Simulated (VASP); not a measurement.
# WC (P-6m2) in VASP: notebook

The runs below take WC through single point, with PBE.

All numbers are computed with VASP 6.6.1; they aren't measurements. Logs are shortened: lines on timing, memory, paths and dates and some standing lists are left out, and cuts for length are marked.

**1. The cell of the first run**

It takes space group P-6m2 (No. 187, hexagonal). The conventional cell has a = 2.857 Å, b = 2.857 Å, c = 2.789 Å, α = 90.00°, β = 90.00°, γ = 120.00°. Within 2.9 Å of W (site symmetry -6m2) lie 6 C at 2.16 Å and 8 W at 2.79 to 2.86 Å. Within 2.9 Å of C (site symmetry -6m2) lie 6 W at 2.16 Å and 8 C at 2.79 to 2.86 Å.

**2. Single point, PBE**

INCAR

```
ALGO     = Normal         # electronic algorithm
EDIFF    = 1E-6           # SCF threshold, eV
ENCUT    = 600            # plane-wave cutoff, eV
GGA      = PE             # functional
GGA_COMPAT= False        
ISIF     = 2              # what is computed and relaxed
ISMEAR   = 1              # smearing method
LASPH    = True           # aspherical terms in the spheres
LCHARG   = True           # write CHGCAR
LELF     = True           # ELF
LREAL    = False          # projectors in reciprocal space
LVHAR    = True         
LWAVE    = False          # write WAVECAR
NBANDS   = 16             # bands
NELM     = 120            # most SCF steps
PREC     = Accurate       # precision mode
SIGMA    = 0.1            # smearing width, eV
```

KPOINTS

```
k-points
0
Gamma
  11 11 10
```

POSCAR

```
WC
1.0
    2.8572277694      0.0000000000      0.0000000000
   -1.4286138847      2.4744319939      0.0000000000
    0.0000000000      0.0000000000      2.7885127441
W C
1 1
Direct
    0.0000000000      0.0000000000      0.0000000000
    0.6666666667      0.3333333333      0.5000000000
```

Potentials or basis: VASP PAW PBE potentials, release 64 (W_sv, C).

Command:

```sh
> cat potpaw_PBE.64/W_sv/POTCAR potpaw_PBE.64/C/POTCAR > POTCAR
> mpirun -np 1 vasp_std > vasp.out
```

OUTCAR:

```text
EDIFF = 1E-6
   ENCUT = 600
   GGA = PE
   ISIF = 2
   ISMEAR = 1
   LASPH = True
   LREAL = False
   NELM = 120
   PREC = Accurate

 ion  position               nearest neighbor table
   1  0.000  0.000  0.000-   2 2.16   2 2.16   2 2.16   2 2.16   2 2.16   2 2.16
   2  0.667  0.333  0.500-   1 2.16   1 2.16   1 2.16   1 2.16   1 2.16   1 2.16

  LATTYP: Found a hexagonal cell.
 ALAT       =     2.8572277694
 C/A-ratio  =     0.9759504559

  Lattice vectors:

 A1 = (   2.8572277694,   0.0000000000,   0.0000000000)
 A2 = (  -1.4286138847,   2.4744319939,   0.0000000000)
 A3 = (   0.0000000000,   0.0000000000,   2.7885127441)

Analysis of symmetry for initial positions (statically):
=====================================================================
 Subroutine PRICEL returns:
 Original cell was already a primitive cell.

 Routine SETGRP: Setting up the symmetry group for a
 hexagonal supercell.

 Subroutine GETGRP returns: Found 12 space group operations
 (whereof 12 operations were pure point group operations)
 out of a pool of 24 trial point group operations.

The static configuration has the point symmetry D_3h.

Analysis of symmetry for dynamics (positions and initial velocities):
=====================================================================
 Subroutine PRICEL returns:
 Original cell was already a primitive cell.

 Routine SETGRP: Setting up the symmetry group for a
 hexagonal supercell.

 Subroutine GETGRP returns: Found 12 space group operations
 (whereof 12 operations were pure point group operations)
 out of a pool of 24 trial point group operations.

The dynamic configuration has the point symmetry D_3h.

 Subroutine INISYM returns: Found 12 space group operations
 (whereof 12 operations are pure point group operations),
 and found     1 'primitive' translations

----------------------------------------------------------------------------------------

                                     Primitive cell

  volume of cell :      19.7148

  direct lattice vectors                    reciprocal lattice vectors
     2.857227769  0.000000000  0.000000000     0.349989599  0.202066576  0.000000000
    -1.428613885  2.474431994  0.000000000     0.000000000  0.404133152  0.000000000
     0.000000000  0.000000000  2.788512744     0.000000000  0.000000000  0.358614104

  length of vectors
     2.857227769  2.857227909  2.788512744     0.404133171  0.404133152  0.358614104

  position of ions in fractional coordinates (direct lattice)
     0.000000000  0.000000000  0.000000000
     0.666666667  0.333333333  0.500000000

  ion indices of the primitive-cell ions
   primitive index   ion index
                 1           1
                 2           2

----------------------------------------------------------------------------------------

 KPOINTS: k-points

Automatic generation of k-mesh.
 Grid dimensions read from file:
 generate k-points for:   11   11   10

 Generating k-lattice:

  Cartesian coordinates                     Fractional coordinates (reciprocal lattice)
     0.031817236  0.018369689  0.000000000     0.090909091  0.000000000  0.000000000
     0.000000000  0.036739377  0.000000000     0.000000000  0.090909091  0.000000000
     0.000000000  0.000000000  0.035861410     0.000000000  0.000000000  0.100000000

  Length of vectors
     0.036739379  0.036739377  0.035861410

  Shift w.r.t. Gamma in fractional coordinates (k-lattice)
     0.000000000  0.000000000  0.000000000

 Subroutine IBZKPT returns following result:
 ===========================================

 Found     96 irreducible k-points:

 Following reciprocal coordinates:
            Coordinates               Weight
  0.000000  0.000000  0.000000      1.000000
  0.090909  0.000000  0.000000      6.000000
  0.181818  0.000000  0.000000      6.000000
  0.272727  0.000000  0.000000      6.000000
  0.363636  0.000000  0.000000      6.000000
  0.454545  0.000000  0.000000      6.000000
[... 16 lines left out ...]
  0.090909  0.090909  0.100000     12.000000
  0.181818  0.090909  0.100000     24.000000
 [... further k-points ...]
   k-points           NKPTS =     96   k-points in BZ     NKDIM =     96   number of bands    NBANDS=     16
   number of dos      NEDOS =    301   number of ions     NIONS =      2
   total plane-waves  NPLWV =  13824
   dimension x,y,z NGX =    24 NGY =   24 NGZ =   24
   dimension x,y,z NGXF=    48 NGYF=   48 NGZF=   48
   ions per type =               1   1
   NGX,Y,Z   is equivalent  to a cutoff of  13.96, 13.96, 14.31 a.u.
   NGXF,Y,Z  is equivalent  to a cutoff of  27.93, 27.93, 28.62 a.u.
 SYSTEM =  unknown system
   PREC   = accura    normal or accurate (medium, high low for compatibility)
   ISTART =      0    job   : 0-new  1-cont  2-samecut
   ICHARG =      2    charge: 1-file 2-atom 10-const
   ISPIN  =      1    spin polarized calculation?
   LNONCOLLINEAR =      F non collinear calculations
   LSORBIT =      F    spin-orbit coupling
   LASPH  =      T    aspherical Exc in radial PAW
   ENCUT  =  600.0 eV  44.10 Ry    6.64 a.u.   5.71  5.71  5.57*2*pi/ulx,y,z
   NELM   =    120;   NELMIN=  2; NELMDL= -5     # of ELM steps
   EDIFF  = 0.1E-05   stopping-criterion for ELM
   LREAL  =      F    real-space projection
   EDIFFG = 0.1E-04   stopping-criterion for IOM
   NSW    =      0    number of steps for IOM
   IBRION =     -1    ionic relax: 0-MD 1-quasi-New 2-CG
   NFREE  =      0    steps in history (QN), initial steepest desc. (CG)
   ISIF   =      2    stress and relaxation
   ISYM   =      2    0-nonsym 1-usesym 2-fastsym
   POTIM  = 0.5000    time-step for ionic-motion
   TEBEG  =    0.0;   TEEND  =   0.0 temperature during run
   PSTRESS=    0.0 pullay stress
   NELECT =      18.0000    total number of electrons
   NUPDOWN=      -1.0000    fix difference up-down
   EMIN   =  10.00;   EMAX   =-10.00  energy-range for DOS
   EFERMI =   0.00;   METHOD = LEGACY
   ISMEAR =     1;   SIGMA  =   0.10  broadening in eV -4-tet -1-fermi 0-gaus
   EFERMI_NEDOS =   21; number of points for ismear=-14 and -15
   IALGO  =     38    algorithm
   IMIX   =      4    mixing-type and parameters
     AMIX     =   0.40;   BMIX     =  1.00
     AMIX_MAG =   1.60;   BMIX_MAG =  1.00
  volume/ion in A,a.u.               =       9.86        66.52
  Fermi-wavevector in a.u.,A,eV,Ry     =   1.588186  3.001236 34.318442  2.522334
  Thomas-Fermi vector in A             =   2.687228
   LORBIT       =      0    0 simple, 1 ext, 2 COOP (PROOUT), +10 PAW based schemes
   GGA     = PE    functional components
   LHFCALC =     F    Hartree Fock is set to
   AEXX    =    0.0000 exact exchange contribution
   IVDW    =     0    specifies the selected vdW correction
   LEPSILON=     F    determine dielectric tensor
   LRPA    =     F    only Hartree local field effects (RPA)
 non-spin polarized calculation
 Methfessel and Paxton  Order N= 1 SIGMA  =   0.10
  energy-cutoff  :      600.00
  volume of cell :       19.71
 maximum number of plane-waves:       671
 NGX is ok and might be reduce to    24

 number of electron      18.0000000 magnetization

 Free energy of the ion-electron system (eV)
  ---------------------------------------------------
  ext. energy  EPLUGINS =         0.00000000
  ---------------------------------------------------
  free energy    TOTEN  =       -22.32563769 eV

  energy without entropy =      -22.32579391  energy(sigma->0) =      -22.32568976

 E-fermi :  11.9119     XC(G=0): -14.0883

 val. band max:       11.9110807302   @ k =   0.0000   0.0000   0.1000
 cond. band min:      11.9295943578   @ k =   0.0000   0.0000   0.0000
 fundamental gap:      0.0185136276
 Fermi energy:        11.9119292914

 k-point     1 :       0.0000    0.0000    0.0000
  band No.  band energies     occupation
      1     -62.0762      2.00000
      2     -26.0533      2.00000
      3     -25.9336      2.00000
      4     -25.9336      2.00000
      5      -3.0199      2.00000
      6       7.2099      2.00000
[... 8 lines left out ...]
     15      26.7136      0.00000
     16      29.0407      0.00000

 k-point     2 :       0.0909    0.0000    0.0000
  band No.  band energies     occupation
      1     -62.0703      2.00000
      2     -26.0426      2.00000
      3     -26.0161      2.00000
      4     -25.9521      2.00000
      5      -2.7883      2.00000
      6       7.2612      2.00000
[... 8 lines left out ...]
     15      26.2469      0.00000
     16      29.5219      0.00000

 k-point     3 :       0.1818    0.0000    0.0000
  band No.  band energies     occupation
      1     -62.0546      2.00000
      2     -26.2324      2.00000
      3     -26.0139      2.00000
      4     -26.0012      2.00000
      5      -2.1450      2.00000
      6       6.7149      2.00000
[... 8 lines left out ...]
     15      25.9026      0.00000
     16      30.8226      0.00000

 k-point     4 :       0.2727    0.0000    0.0000
  band No.  band energies     occupation
      1     -62.0339      2.00000
      2     -26.5062      2.00000
      3     -26.0649      2.00000
      4     -25.9760      2.00000
      5      -1.2331      2.00000
      6       5.7959      2.00000
[... 8 lines left out ...]
     15      26.5378      0.00000
     16      30.5255      0.00000
[... 324 lines left out ...]
 k-point    22 :       0.4545    0.0000    0.1000
  band No.  band energies     occupation
      1     -61.9987      2.00000
      2     -26.8767      2.00000
      3     -26.1475      2.00000
      4     -26.0018      2.00000
      5       0.4684      2.00000
      6       4.5190      2.00000
[... 8 lines left out ...]
     15      25.5497      0.00000
     16      30.2091      0.00000

 k-point    23 :       0.0909    0.0909    0.1000
  band No.  band energies     occupation
      1     -62.0546      2.00000
      2     -26.1542      2.00000
      3     -26.1080      2.00000
      4     -25.9829      2.00000
      5      -2.1127      2.00000
      6       7.0782      2.00000
[... 8 lines left out ...]
     15      25.7830      0.00000
     16      29.9067      0.00000

 k-point    24 :       0.1818    0.0909    0.1000
  band No.  band energies     occupation
      1     -62.0365      2.00000
      2     -26.3828      2.00000
      3     -26.0751      2.00000
      4     -26.0514      2.00000
      5      -1.3645      2.00000
      6       6.2884      2.00000
[... 8 lines left out ...]
     15      25.7135      0.00000
     16      30.1989      0.00000

 [... further k-points ...]
[... 5 lines left out ...]
  --------------------------------------------------------------------------------------
  -------------------------------------------------------------------------------------
  Total        3.6100128      3.6100133      4.0360320      0.0000000      0.0000000      0.0000000
  in kB      293.3771640    293.3772022    327.9987332      0.0000000      0.0000000      0.0000000
  external PRESSURE =     304.9176998 kB  Pullay stress =       0.0000000 kB

 VOLUME and BASIS-vectors are now :
 -----------------------------------------------------------------------------
  energy-cutoff  :      600.00
  volume of cell :       19.71
      direct lattice vectors                 reciprocal lattice vectors
     2.857227769  0.000000000  0.000000000     0.349989599  0.202066576  0.000000000
    -1.428613885  2.474431994  0.000000000     0.000000000  0.404133152  0.000000000
     0.000000000  0.000000000  2.788512744     0.000000000  0.000000000  0.358614104

 POSITION                                       TOTAL-FORCE (eV/Angst)
 -----------------------------------------------------------------------------------
      0.00000      0.00000      0.00000         0.000000      0.000000      0.000000
      1.42861      0.82481      1.39426        -0.000000      0.000000      0.000000
 -----------------------------------------------------------------------------------
    total drift:                               -0.000000      0.000001      0.000000

  FREE ENERGIE OF THE ION-ELECTRON SYSTEM (eV)
  ---------------------------------------------------
  free  energy   TOTEN  =       -22.3256376860 eV

  energy  without entropy=      -22.3257939095  energy(sigma->0) =      -22.32568976
```

It took 12 s on 1 thread of Intel Xeon 8481C, shared host; peak memory 0.17 GiB.

Results:

- Free energy: -22.3256 eV
- Pressure: 30.5 GPa
- Band gap on the k mesh: zero (bands 9 and 10 overlap by 1.29 eV)

Stress tensor (GPa, compression positive):
```
29.34  0.00  0.00
 0.00 29.34  0.00
 0.00  0.00 32.80
```

Caveat: the cell stands under pressure; spin-orbit coupling is left out, which moves the levels of the heavy elements.

**3. Single point, PBE**

This run uses another cell than the first one, of 10.79 Å³/atom.

INCAR

```
SYSTEM = WC
ALGO = Normal ; EDIFF = 1E-6
ENCUT = 600 ; GGA = PE
GGA_COMPAT = .False. ; ISIF = 2
ISMEAR = 1 ; LASPH = .True.
LCHARG = .True. ; LELF = .True.
LREAL = .False. ; LVHAR = .True.
LWAVE = .False. ; NBANDS = 16
NELM = 120 ; PREC = Accurate
SIGMA = 0.1
```

KPOINTS

```
k-points
0
Gamma
  11 11 10
  0 0 0
```

POSCAR

```
WC
1.0
    2.9447478072      0.0000000000      0.0000000000
   -1.4723739036      2.5502265748      0.0000000000
    0.0000000000      0.0000000000      2.8739279649
W C
1 1
Direct
    0.0000000000      0.0000000000      0.0000000000
    0.6666666667      0.3333333333      0.5000000000
```

Potentials or basis: VASP PAW PBE potentials, release 64 (W_sv, C).

Command:

```sh
> cat potpaw_PBE.64/W_sv/POTCAR potpaw_PBE.64/C/POTCAR > POTCAR
> mpirun -np 1 vasp_std > vasp.out
```

Wall time 20 s (1 thread of Intel Xeon (Emerald Rapids), shared host); peak memory 0.17 GiB.

Results (log left out):

- Free energy: -22.4395 eV
- Pressure: -8.3 GPa
- Band gap on the k mesh: zero (bands 9 and 10 overlap by 1.18 eV)

Stress tensor (GPa, compression positive):
```
-7.55  0.00  0.00
 0.00 -7.55  0.00
 0.00  0.00 -9.75
```

Levels at points of the mesh, in eV from the Fermi level:
| k point | band 6 | band 7 | band 8 | band 9 | band 10 | band 11 | band 12 | band 13 |
| --- | --- | --- | --- | --- | --- | --- | --- | --- |
| (0.00, 0.00, 0.00) | -4.12 | -3.20 | -3.20 | 0.06 | 3.03 | 3.03 | 5.38 | 5.38 |
| (0.00, 0.00, 0.50) | -8.42 | -1.94 | -1.94 | -0.57 | -0.57 | 3.48 | 4.39 | 4.39 |

Caveat: the cell stands under tension; spin-orbit coupling is left out, which moves the levels of the heavy elements.

**4. Single point, PBE**

This run uses another cell than the first one, of 11.10 Å³/atom.

INCAR

```
ALGO = Normal
EDIFF = 1E-6
ENCUT = 600
GGA = PE
GGA_COMPAT = False
ISIF = 2
ISMEAR = 1
LASPH = True
LCHARG = False
LREAL = False
LWAVE = False
NBANDS = 16
NELM = 120
PREC = Accurate
SIGMA = 0.1
```

KPOINTS

```
k-points
0
Gamma
  11 11 10
```

POSCAR

```
WC
1.0
    2.9727947124      0.0000000000      0.0000000000
   -1.4863973562      2.5745159088      0.0000000000
    0.0000000000      0.0000000000      2.9013003548
W C
1 1
Direct
    0.0000000000      0.0000000000      0.0000000000
    0.6666666667      0.3333333333      0.5000000000
```

Command:

```sh
> cat potpaw_PBE.64/W_sv/POTCAR potpaw_PBE.64/C/POTCAR > POTCAR
> mpirun -np 1 vasp_std > vasp.out
```

Run time: 28 s. Hardware: 1 thread of Intel Xeon 8481C, shared host; peak memory 0.17 GiB.

The run converged. Its results:

* Free energy: -22.3892 eV
* Pressure: -17.7 GPa
* Band gap on the k mesh: zero (bands 9 and 10 overlap by 1.14 eV)

Stress tensor (GPa, compression positive):
```
-16.43   0.00   0.00
  0.00 -16.43   0.00
  0.00   0.00 -20.17
```

Levels at points of the mesh, in eV from the Fermi level:
```csv
k point,band 7,band 8,band 9,band 10,band 11,band 12
"(0.00, 0.00, 0.00)",-3.06,-3.06,0.08,2.93,2.93,5.25
"(0.00, 0.00, 0.50)",-1.84,-1.84,-0.51,-0.51,3.38,4.34
```

Caveat: the cell stands under tension; spin-orbit coupling is left out, which moves the levels of the heavy elements.

**5. Summary**

| cell | gap on the mesh (eV) | pressure (GPa) |
| --- | --- | --- |
| a = 2.857, b = 2.857, c = 2.789 Å, angles 90.0, 90.0, 120.0°, 2 atoms | none | 30.5 |
| a = 2.945, b = 2.945, c = 2.874 Å, angles 90.0, 90.0, 120.0°, 2 atoms | none | -8.3 |
| a = 2.973, b = 2.973, c = 2.901 Å, angles 90.0, 90.0, 120.0°, 2 atoms | none | -17.7 |

Alike in all rows: task single point; level PBE; potentials or basis VASP PAW PBE potentials, release 64 (W_sv, C); no spin polarisation; k mesh 11 × 11 × 10; cutoff (eV) 600; smearing methfessel-paxton 0.1 eV.

Caveats: spin-orbit coupling is left out, which moves the levels of the heavy elements; the cell stands under tension (at least some runs); the cell stands under pressure (at least some runs).

Absolute energies hang on the potentials; compare differences alone.

The gap in the log of VASP goes by the Fermi energy; the results here count the filled bands.